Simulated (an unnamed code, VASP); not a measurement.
# Two plane-wave programs on Si

```
Si
1.0
     3.84242    0.00000    0.00000
     0.00000    3.84242    0.00000
     0.00000    0.00000   17.35850
Si
2
Direct
  0.75000 0.00000 0.46623
  0.25000 0.00000 0.53377
```

Alike in both runs: functional PBEsol; k mesh 7 × 7 × 1; occupations fermi-dirac, width 0.02 eV; no spin polarisation.

The unnamed code relaxed the structure, and its values are those at the end. VASP's run is a single point on that final structure, the one shown.

|  | VASP | unnamed code |
| --- | --- | --- |
| version | VASP 6.6.1 | unnamed code |
| potentials or method | VASP PAW PBE potentials, release 64 (Si) | PAW with the unnamed code's default frozen-core files, scalar-relativistic |
| plane-wave cutoff (eV) | 520 | 420 |
| valence electrons in the cell | 8 | 8 |

VASP gave:

- rms of the force components (eV/Å): 0.006

Q: Estimate the unnamed code's values.

A: rms of the force components (eV/Å): 0.002.

VASP's potentials were made for PBE, not for PBEsol. The functional is the same, so the differences come from potentials, cutoffs and numerics. The unnamed code's warnings: stress scf threshold loose.

Run times:

|  | unnamed code | VASP |
| --- | --- | --- |
| wall time | 18 s | not given |
| run on | 1 thread | 1 core |
| processor | Intel Xeon Platinum 8488C (Sapphire Rapids) | Intel Xeon Platinum 8488C (Sapphire Rapids) |
| launch command | `dft run input.yaml --threads 1 --pin off --max-ram 3584MiB --backend cpu --events-out ev --progress --plain --runs-dir out` | `mpirun -np 1 vasp_std > vasp.out` |

Each run was timed once on a shared host, so it is rough. The unnamed code's time covers its whole relaxation, of 5 steps. The unnamed code was a development build. These times show the scale of the cost.
